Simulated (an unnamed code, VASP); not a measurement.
**HfB3N in VASP and in the unnamed code**

```xyz
5
Lattice="3.1406 1.8132 1.4664 -3.1406 1.8132 1.4664 0.0000 -3.6264 1.4664" Properties=species:S:1:pos:R:3 pbc="T T T"
Hf    0.0000    0.0000    0.0000
B    -0.7625    1.3206    2.1997
B    -0.7625   -1.3206    2.1997
B     1.5249    0.0000    2.1997
N     0.0000    0.0000    2.1997
```

Change from the starting cell: species swapped into the NaNO3 type (R32, No. 155).

Alike in both runs: task relaxation of cell and atoms; functional PBE; k mesh 12 × 12 × 12; occupations gaussian, width 0.1 eV; no spin polarisation.

|  | VASP | unnamed code |
| --- | --- | --- |
| version | VASP 6.6.1 | unnamed code |
| potentials or method | VASP PAW PBE potentials, release 64 (Hf_pv, B, N), cutoff 600 eV | scalar-relativistic, plane waves, PAW |
| valence electrons in the cell | 24 | 40 |

|  | VASP | unnamed code | unnamed code less VASP |
| --- | --- | --- | --- |
| gap on the k mesh at the Fermi level, each at its own relaxed structure (eV) | none | none | - |
| relaxed volume (Å³/atom) | 10.00 | 10.03 | +0.033 |
| relaxed cell length with the largest relative difference (Å) | 3.913 | 3.915 | +0.0020 |

A gap of «none» marks a metal or a gap that the smearing closes. VASP's potentials hold 24 valence electrons a cell and the unnamed code's 40, so a difference there can come from the potentials and not from the codes.

Neither program's run includes spin-orbit coupling.

How long it took:

|  | VASP | unnamed code |
| --- | --- | --- |
| wall time | not given | 188 s |
| run on | 1 core | 1 thread |
| processor | Intel Xeon 8259CL | Arm Neoverse N1 |
| launch command | `mpirun -np 1 vasp_std > vasp.out` | `dft run input.yaml --threads 1 --pin off --max-ram 2560MiB --backend cpu --events-out ev --progress --plain --runs-dir out` |

Each run was timed once on a shared host, so it is rough. The unnamed code's time covers its whole relaxation, of 4 steps. The unnamed code was a development build. These times show the scale of the cost.
